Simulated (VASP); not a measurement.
# Hf7SiO15 (a cell with a defect) in VASP: a series of runs, part 2 of 2

VASP 6.6.1. The steps go on from the part before.

**5. Relaxation of the atoms, PBE**

File INCAR:

```
SYSTEM = Hf7SiO15
PREC = Accurate ; ENCUT = 520
EDIFF = 1E-7 ; ISMEAR = -1
SIGMA = 0.01 ; LREAL = .FALSE.
LASPH = .TRUE. ; NELM = 120
ALGO = Normal ; ISIF = 2
LWAVE = .FALSE. ; LCHARG = .FALSE.
GGA = PE ; IBRION = 2
NSW = 90 ; EDIFFG = -0.02
GGA_COMPAT = .FALSE. ; NELMIN = 4
```

File KPOINTS:

```
Automatic mesh
0
Gamma
  1 1 1
  0.25 0.25 0.25
```

File POSCAR:

```
Hf7SiO15
1.0
   -3.6047748000      3.6047748000      5.2647067900
    3.6047748000     -3.6047748000      5.2647067900
    3.6047748000      3.6047748000     -5.2647067900
Hf Si O
7 1 15
Direct
    0.0000000000      0.0000000000      0.5000000000
    0.0000000000      0.5000000000      0.0000000000
    0.5000000000      0.0000000000      0.0000000000
    0.0000000000      0.0000000000      0.0000000000
    0.0000000000      0.5000000000      0.5000000000
    0.5000000000      0.0000000000      0.5000000000
    0.5000000000      0.5000000000      0.0000000000
    0.5000000000      0.5000000000      0.5000000000
    0.0966273700      0.3466273700      0.7500000000
    0.0966273700      0.8466273700      0.2500000000
    0.5966273700      0.8466273700      0.7500000000
    0.4033726300      0.1533726300      0.7500000000
    0.4033726300      0.6533726300      0.2500000000
    0.9033726300      0.1533726300      0.2500000000
    0.9033726300      0.6533726300      0.7500000000
    0.1533726300      0.4033726300      0.2500000000
    0.1533726300      0.9033726300      0.7500000000
    0.6533726300      0.4033726300      0.7500000000
    0.6533726300      0.9033726300      0.2500000000
    0.3466273700      0.0966273700      0.2500000000
    0.3466273700      0.5966273700      0.7500000000
    0.8466273700      0.0966273700      0.7500000000
    0.8466273700      0.5966273700      0.2500000000
```

Potentials or basis: VASP PAW PBE potentials, release 64 (Hf_pv, Si, O).

Command:

```sh
$ cat potpaw_PBE.64/Hf_pv/POTCAR potpaw_PBE.64/Si/POTCAR potpaw_PBE.64/O/POTCAR > POTCAR
$ mpirun -np 1 vasp_std > vasp.out
```

OUTCAR:

```text
SYSTEM = Hf7SiO15
   PREC = Accurate
   ENCUT = 520
   EDIFF = 1E-7
   ISMEAR = -1
   LREAL = .FALSE.
   LASPH = .TRUE.
   NELM = 120
   ISIF = 2
   GGA = PE
   IBRION = 2
   NSW = 90
   EDIFFG = -0.02
   NELMIN = 4

 ion  position               nearest neighbor table
   1  0.000  0.000  0.500-  10 2.07  17 2.07   9 2.07  19 2.07  14 2.42  22 2.42  12 2.42  23 2.42
                             2 3.60   3 3.60   2 3.60   3 3.60   6 3.66   7 3.66   4 3.66   5 3.66
   2  0.000  0.500  0.000-   9 2.07  16 2.07  10 2.07  18 2.07  15 2.42  23 2.42  22 2.42  13 2.42
                             1 3.60   1 3.60   5 3.66   6 3.66   7 3.66   5 3.66   4 3.66   4 3.66
   3  0.500  0.000  0.000-  11 2.07  19 2.07  17 2.07  12 2.42  20 2.42  14 2.42  21 2.42   1 3.60
                             1 3.60   4 3.66   5 3.66   6 3.66   6 3.66   7 3.66   4 3.66   7 3.66
   4  0.000  0.000  0.000-  14 2.07  22 2.07  20 2.07  15 2.07  10 2.42  17 2.42  16 2.42  11 2.42
                             5 3.60   6 3.60   5 3.60   6 3.60   1 3.66   1 3.66   2 3.66   2 3.66
   5  0.000  0.500  0.500-  15 2.07  23 2.07  21 2.07  14 2.07   9 2.42  16 2.42  17 2.42   7 3.60
                             4 3.60   4 3.60   7 3.60   3 3.66   2 3.66   1 3.66   1 3.66   2 3.66
   6  0.500  0.000  0.500-  12 2.07  20 2.07  13 2.07  22 2.07  11 2.42  19 2.42  18 2.42  10 2.42
                             4 3.60   7 3.60   7 3.60   4 3.60   1 3.66   3 3.66   2 3.66   1 3.66
   7  0.500  0.500  0.000-  13 2.07  21 2.07  12 2.07  23 2.07  18 2.42   9 2.42  19 2.42   6 3.60
                             5 3.60   6 3.60   5 3.60   3 3.66   3 3.66   1 3.66   2 3.66   2 3.66
   8  0.500  0.500  0.500-  18 2.07  16 2.07  11 2.07  13 2.42  21 2.42  20 2.42  15 2.42
   9  0.097  0.347  0.750-   2 2.07   1 2.07   5 2.42   7 2.42
  10  0.097  0.847  0.250-   1 2.07   2 2.07   4 2.42   6 2.42
  11  0.597  0.847  0.750-   3 2.07   8 2.07   6 2.42   4 2.42
  12  0.403  0.153  0.750-   6 2.07   7 2.07   3 2.42   1 2.42
  13  0.403  0.653  0.250-   7 2.07   6 2.07   8 2.42   2 2.42
  14  0.903  0.153  0.250-   4 2.07   5 2.07   1 2.42   3 2.42
  15  0.903  0.653  0.750-   5 2.07   4 2.07   2 2.42   8 2.42
  16  0.153  0.403  0.250-   2 2.07   8 2.07   5 2.42   4 2.42
  17  0.153  0.903  0.750-   1 2.07   3 2.07   4 2.42   5 2.42
  18  0.653  0.403  0.750-   8 2.07   2 2.07   7 2.42   6 2.42
  19  0.653  0.903  0.250-   3 2.07   1 2.07   6 2.42   7 2.42
  20  0.347  0.097  0.250-   6 2.07   4 2.07   3 2.42   8 2.42
  21  0.347  0.597  0.750-   7 2.07   5 2.07   8 2.42   3 2.42
  22  0.847  0.097  0.750-   4 2.07   6 2.07   1 2.42   2 2.42
  23  0.847  0.597  0.250-   5 2.07   7 2.07   2 2.42   1 2.42
[... 209 lines left out ...]

  FORCE on cell =-STRESS in cart. coord.  units (eV):
  Direction    XX          YY          ZZ          XY          YZ          ZX
  --------------------------------------------------------------------------------------
  -------------------------------------------------------------------------------------
  Total      -18.5094349    -13.1514892     -8.5025570      0.0000000      0.0000000      1.7213187
  in kB     -108.3710508    -77.0007685    -49.7816948      0.0000000      0.0000000     10.0781639
  external PRESSURE =     -78.3845047 kB  Pullay stress =       0.0000000 kB
[... 152 lines left out ...]
  FREE ENERGIE OF THE ION-ELECTRON SYSTEM (eV)
  ---------------------------------------------------
  free  energy   TOTEN  =      -222.9816010628 eV

  energy  without entropy=     -222.9816010628  energy(sigma->0) =     -222.98160106

[... ionic steps 4 to 26 ...]

--------------------------------------- Ionic step       27  -------------------------------------------

 number of electron     164.0000011 magnetization

------------------------ aborting loop because EDIFF is reached ----------------------------------------
[... 109 lines left out ...]
--------------------------------------- Ionic step       29  -------------------------------------------

 number of electron     164.0000011 magnetization

 Free energy of the ion-electron system (eV)
  ---------------------------------------------------
  ext. energy  EPLUGINS =         0.00000000
  ---------------------------------------------------
  free energy    TOTEN  =      -224.35021762 eV

  energy without entropy =     -224.35021762  energy(sigma->0) =     -224.35021762

 E-fermi :   5.3337     XC(G=0): -11.2817

 val. band max:        5.0931847630   @ k =   0.2500   0.2500   0.2500
 cond. band min:       7.4819380598   @ k =   0.2500   0.2500   0.2500
 fundamental gap:      2.3887532968
 Fermi energy:         5.3336761312

 k-point     1 :       0.2500    0.2500    0.2500
  band No.  band energies     occupation
      1     -26.7699      2.00000
      2     -26.6994      2.00000
      3     -26.6916      2.00000
      4     -26.6771      2.00000
      5     -26.6576      2.00000
      6     -26.5674      2.00000
[... 86 lines left out ...]
     93       8.6837      0.00000
     94       8.8238      0.00000
 [bands above 94 left out]

------------------------ aborting loop because EDIFF is reached ----------------------------------------

  FORCE on cell =-STRESS in cart. coord.  units (eV):
  Direction    XX          YY          ZZ          XY          YZ          ZX
  --------------------------------------------------------------------------------------
  -------------------------------------------------------------------------------------
  Total      -15.0819865    -13.5851874    -17.3120357      0.0000000      0.0000000      3.8953354
  in kB      -88.3036538    -79.5400317   -101.3603881      0.0000000      0.0000000     22.8068328
  external PRESSURE =     -89.7346912 kB  Pullay stress =       0.0000000 kB
[... 38 lines left out ...]
  FREE ENERGIE OF THE ION-ELECTRON SYSTEM (eV)
  ---------------------------------------------------
  free  energy   TOTEN  =      -224.3502176239 eV

  energy  without entropy=     -224.3502176238  energy(sigma->0) =     -224.35021762

 reached required accuracy - stopping structural energy minimisation
```

OSZICAR:

```text
N       E                     dE             d eps       ncg     rms          rms(c)
DAV:   1     0.109335852803E+04    0.10934E+04   -0.92470E+04   196   0.166E+03
DAV:   2    -0.177292078352E+03   -0.12707E+04   -0.12255E+04   238   0.424E+02
DAV:   3    -0.261351416587E+03   -0.84059E+02   -0.83588E+02   216   0.978E+01
[... 294 lines left out ...]
DAV:   1    -0.224350205656E+03    0.43453E-05   -0.54569E-03   196   0.278E-01    0.578E-02
DAV:   2    -0.224350218616E+03   -0.12960E-04   -0.14671E-04   224   0.438E-02    0.265E-02
DAV:   3    -0.224350217772E+03    0.84392E-06   -0.37454E-06   240   0.878E-03    0.150E-02
DAV:   4    -0.224350217652E+03    0.11999E-06   -0.17051E-06   216   0.480E-03    0.460E-03
DAV:   5    -0.224350217624E+03    0.28267E-07   -0.51436E-07   168   0.346E-03
  29 F= -.22435022E+03 E0= -.22435022E+03  d E =-.131462E-03
```

CONTCAR:

```text
Hf7SiO15
   1.00000000000000
    -3.6047747999999999    3.6047747999999999    5.2647067900000000
     3.6047747999999999   -3.6047747999999999    5.2647067900000000
     3.6047747999999999    3.6047747999999999   -5.2647067900000000
  Hf              Si              O
     7     1    15
Direct
     0.0009037846231837    0.0065448432240532    0.5056410586008696
     0.0023883452010959    0.5054394933060236    0.0030511481049273
     0.4875977186887138    0.9769550898772033    0.9893573711884894
     0.0002100089998251    0.9963173693266903    0.0010902993209491
     0.0092168089117086    0.5053368802993592    0.5093555678321039
     0.4952270700057412    0.9963173693266903    0.4961073603268655
[... 15 lines left out ...]
     0.8506021356161777    0.1401535811126761    0.7895514454964986
     0.8451954309775944    0.5596396101913576    0.2144441792137631

  0.00000000E+00  0.00000000E+00  0.00000000E+00
  0.00000000E+00  0.00000000E+00  0.00000000E+00
  0.00000000E+00  0.00000000E+00  0.00000000E+00
  0.00000000E+00  0.00000000E+00  0.00000000E+00
  0.00000000E+00  0.00000000E+00  0.00000000E+00
  0.00000000E+00  0.00000000E+00  0.00000000E+00
[... 15 lines left out ...]
  0.00000000E+00  0.00000000E+00  0.00000000E+00
  0.00000000E+00  0.00000000E+00  0.00000000E+00
```

Wall time 23 min (1 thread of Oxide Virtual Turin-like, shared host); peak memory 0.43 GiB.

What came out:

```
Free energy                  : -224.3502 eV
Energy gained by relaxing    : 92.6 meV/atom
Ionic steps                  : 29
Pressure after relaxing      : -9.0 GPa
Largest force after relaxing : 0.018 eV/Å
```

Forces on the atoms (eV/Å):
```
Hf  -0.011  0.000  0.004
Hf  -0.001  0.000 -0.005
Hf   0.002  0.000  0.006
Hf   0.005  0.004 -0.003
Hf  -0.008 -0.008 -0.002
Hf   0.005 -0.004 -0.003
Hf  -0.008  0.008 -0.002
Si   0.003  0.000  0.010
O    0.009  0.000  0.015
O    0.001  0.000 -0.015
O    0.001  0.000  0.001
O    0.005 -0.006 -0.002
O   -0.002  0.007  0.001
O    0.005  0.006 -0.002
O   -0.002 -0.007  0.001
O   -0.002  0.000  0.002
O    0.008  0.005 -0.008
O   -0.002  0.000  0.002
O    0.008 -0.005 -0.008
O   -0.005  0.000  0.005
O    0.007  0.000  0.005
O   -0.012  0.000  0.005
O   -0.005  0.000 -0.004
```

The path:
| step | energy change (eV) | largest force (eV/Å) | pressure (GPa) |
| --- | --- | --- | --- |
| 1 | 0.0000 | 1.9476 | -7.84 |
| 2 | -0.7485 | 1.1924 | -6.44 |
| 3 | -0.7620 | 1.4437 | -6.12 |
| 4 | -1.2253 | 0.9293 | -6.12 |
| 5 | -1.2490 | 1.0786 | -5.99 |
| 6 | -1.5560 | 0.8774 | -6.07 |
| 7 | -1.5858 | 0.9786 | -5.93 |
| 8 | -1.8442 | 0.5720 | -6.52 |
| 9 | -1.8615 | 0.7771 | -6.60 |
| 10 | -1.9794 | 0.7597 | -7.56 |
| 11 | -1.9794 | 0.7896 | -7.58 |
| 12 | -2.0541 | 0.4394 | -8.03 |
| 13 | -2.0541 | 0.4392 | -8.03 |
| 14 | -2.0886 | 0.3072 | -8.45 |
| 15 | -2.0886 | 0.3005 | -8.45 |
| 16 | -2.1119 | 0.3547 | -8.83 |
| 17 | -2.1121 | 0.3914 | -8.85 |
| 18 | -2.1202 | 0.2316 | -8.96 |
| 19 | -2.1207 | 0.1486 | -8.95 |
| 20 | -2.1262 | 0.0983 | -8.98 |
| 21 | -2.1263 | 0.1145 | -8.99 |
| 22 | -2.1288 | 0.0693 | -8.95 |
| 23 | -2.1288 | 0.0738 | -8.95 |
| 24 | -2.1299 | 0.0644 | -8.96 |
| 25 | -2.1299 | 0.0517 | -8.96 |
| 26 | -2.1305 | 0.0422 | -8.97 |
| 27 | -2.1305 | 0.0404 | -8.97 |
| 28 | -2.1307 | 0.0238 | -8.97 |
| 29 | -2.1307 | 0.0176 | -8.97 |

Final structure:
```xyz
23
Lattice="-3.6048 3.6048 5.2647 3.6048 -3.6048 5.2647 3.6048 3.6048 -5.2647" Properties=species:S:1:pos:R:3 pbc="T T T"
Hf    1.8431    1.8024   -2.6228
Hf    1.8244   -1.8024    2.6575
Hf    5.3304    1.8024    2.5018
Hf    3.5947   -3.5868    5.2407
Hf    3.6245    0.0477    0.0274
Hf    3.5947   -0.0180    5.2407
Hf    3.6245    3.5571    0.0274
Si    1.7133    1.8024    2.7192
O     3.5004    1.8024   -1.5379
O     3.7649   -1.8024    3.7146
O     3.3060    1.8024    3.5901
O     1.8634    3.8708   -1.0781
O     1.8136   -0.2928    4.2815
O    -1.7414    3.3387    4.1866
O     1.8136    3.8976    4.2815
O     1.8700    0.3409    1.6947
O     5.4021   -0.1450    1.5350
O     1.8700    3.2639    1.6947
O     1.7974    0.1450    6.7997
O    -0.2996    1.8024    0.9860
O     3.9331    1.8024    0.9956
O     0.2851    5.4072    1.0593
O    -0.2563    1.8024    6.2671
```

Levels at points of the mesh, in eV from the Fermi level:
```csv
k point,band 79,band 80,band 81,band 82,band 83,band 84,band 85,band 86
"(0.25, 0.25, 0.25)",-2.58,-2.44,-2.30,-0.24,2.15,2.23,2.35,2.38
```

Caveat: the k points lie up to 1.06 Å⁻¹ apart, too coarse for converged energies, forces and pressures; spin-orbit coupling is left out, which moves the levels of the heavy elements.
